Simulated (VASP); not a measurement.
# TaSi10O24 (a cell with a defect): single point with HSE06

Crystal: TaSi10O24 (a cell with a defect).

```
CELL_PARAMETERS angstrom
-2.51041 4.34816 5.50927
5.02082 0.00000 5.50927
5.02082 8.69631 0.00000
ATOMIC_POSITIONS crystal
Si 0.40438 0.92723 0.05600
Si 0.98753 0.00277 0.28889
Si 0.51688 0.50036 0.99942
Si 0.11655 0.54650 0.42895
Si 0.61913 0.07294 0.20428
Si 0.41468 0.95430 0.54458
Si 0.93113 0.43132 0.76868
Si 0.02132 0.99507 0.76825
Si 0.11056 0.56162 0.93697
Si 0.61631 0.06981 0.72904
Ta 0.55555 0.50551 0.50105
O 0.14257 0.44805 0.30932
O 0.56684 0.96144 0.11303
O 0.06783 0.78679 0.39475
O 0.58041 0.30612 0.12398
O 0.19088 0.01997 0.14632
O 0.69654 0.61566 0.33496
O 0.33025 0.47420 0.48025
O 0.84569 0.97793 0.20089
O 0.44696 0.69675 0.05985
O 0.87215 0.15690 0.37981
O 0.47341 0.04314 0.37019
O 0.93433 0.50359 0.06145
O 0.10602 0.50057 0.78854
O 0.54945 0.99856 0.62145
O 0.11654 0.80268 0.87740
O 0.63553 0.29308 0.66262
O 0.18285 0.04133 0.61041
O 0.70596 0.52357 0.85395
O 0.34400 0.47304 0.94824
O 0.83180 0.94395 0.75232
O 0.44945 0.71728 0.59114
O 0.95899 0.18955 0.82905
O 0.44447 0.04554 0.88159
O 0.94962 0.49277 0.59343
```

* Program: VASP 6.6.1
* Task: single point
* Functional: HSE06
* Potentials or basis: VASP PAW PBE potentials, release 64 (Si, Ta_pv, O)
* Cutoff: 520 eV
* k mesh: 1 × 1 × 1, shifted
* Occupations: fermi-dirac, width 0.01 eV
* Spin: no spin polarisation

| Item | Value |
| --- | --- |
| Largest force | 0.759 eV/Å |

Forces in eV/Å, atoms in the order of the input:
```
Si  -0.019  0.022  0.052
Si  -0.033 -0.039 -0.032
Si   0.013  0.066 -0.020
Si  -0.068  0.021  0.022
Si  -0.025 -0.057 -0.007
Si  -0.001 -0.003  0.004
Si  -0.011 -0.063 -0.054
Si  -0.027  0.025  0.000
Si   0.002  0.022  0.003
Si  -0.035 -0.023 -0.026
Ta   0.041 -0.222  0.237
O    0.538  0.435  0.230
O    0.321 -0.106 -0.076
O   -0.174 -0.245 -0.107
O   -0.154 -0.200 -0.127
O   -0.169  0.191 -0.147
O    0.335  0.361 -0.577
O    0.116 -0.076  0.120
O    0.485  0.159  0.050
O   -0.055 -0.192  0.135
O   -0.585 -0.131 -0.165
O   -0.199  0.223  0.024
O   -0.393 -0.233  0.577
O    0.336  0.085 -0.341
O    0.208 -0.011 -0.075
O   -0.081 -0.348 -0.231
O   -0.160 -0.193 -0.316
O   -0.111  0.432 -0.119
O   -0.153  0.227 -0.116
O    0.304  0.032  0.114
O    0.344 -0.054  0.281
O   -0.051 -0.279  0.253
O   -0.170 -0.338  0.142
O   -0.270  0.244  0.086
O   -0.099  0.267  0.208
```

Levels at points of the mesh, in eV from the Fermi level:
| k point | band 95 | band 96 | band 97 | band 98 | band 99 | band 100 | band 101 | band 102 | band 103 | band 104 |
| --- | --- | --- | --- | --- | --- | --- | --- | --- | --- | --- |
| (0.25, 0.25, 0.25) | -0.98 | -0.71 | -0.63 | -0.43 | -0.32 | 4.08 | 4.60 | 4.86 | 5.73 | 6.07 |

Wall time 15 min on 1 thread of Intel(R) Xeon(R) Platinum 8375C CPU @ 2.90GHz (Ice Lake) (shared host), peak memory 0.75 GiB.

Caveat: the k points lie up to 0.92 Å⁻¹ apart; the cell carries a net charge on a neutralising background, which shifts energy and pressure; the cell is charged against a uniform background, so pressure and absolute levels hang on convention; the PAW data sets were made with another functional, which shifts forces and pressure a little; spin-orbit coupling is left out, which moves the levels of the heavy elements.
